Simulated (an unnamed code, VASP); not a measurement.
# One calculation of Sn5GeO6, two programs

```
Sn Ge O
1.0
     3.83002    0.00000    0.00000
     0.00000    3.83002    0.00000
     0.00000    0.00000   14.97347
Sn Ge O
5 1 6
Direct
  0.50000 0.50000 0.07077
  0.50000 0.50000 0.40973
  0.50000 0.50000 0.75122
  0.00000 0.00000 0.25316
  0.00000 0.00000 0.59436
  0.00000 0.00000 0.92802
  0.00000 0.50000 0.99250
  0.00000 0.50000 0.33136
  0.00000 0.50000 0.67251
  0.50000 0.00000 0.99250
  0.50000 0.00000 0.33136
  0.50000 0.00000 0.67251
```

Alike in both runs: task single point; functional PBE; k mesh 4 × 4 × 1; occupations gaussian, width 0.1 eV; no spin polarisation.

|  | VASP | unnamed code |
| --- | --- | --- |
| version | VASP 6.6.1 | unnamed code |
| potentials or method | VASP PAW PBE potentials, release 64 (Sn_d, Ge_d, O_h) | scalar-relativistic, plane waves, PAW |
| plane-wave cutoff (eV) | 1340 | 420 |
| valence electrons in the cell | 120 | 120 |

|  | VASP | unnamed code | unnamed code less VASP |
| --- | --- | --- | --- |
| gap on the k mesh at the Fermi level (eV) | 0.76 | 0.75 | -0.012 |
| least direct gap on the mesh (eV) | 1.45 | 1.47 | +0.027 |
| pressure (GPa) | 0.2 | 0.1 | -0.13 |
| rms of the force components (eV/Å) | 0.026 | 0.004 | -0.0225 |

Atom by atom the forces differ by 0.028 eV/Å (rms over components).

Time and hardware:

|  | VASP | unnamed code |
| --- | --- | --- |
| wall time | not given | 1.3 s |
| run on | 1 core | 4 threads |
| processor | AMD EPYC 9R14 (Zen 4) | Intel Xeon Gold 6455B (Sapphire Rapids) |
| launch command | `mpirun -np 1 vasp_std > vasp.out` | `dft run input.yaml --threads 4 --pin off --max-ram 8192MiB --backend cpu --events-out ev --progress --plain --runs-dir out` |

Each run was timed once on a host shared with other jobs, which can slow it. A run may also have computed things that aren't shown. The unnamed code was a development build. These times show the scale of the cost.
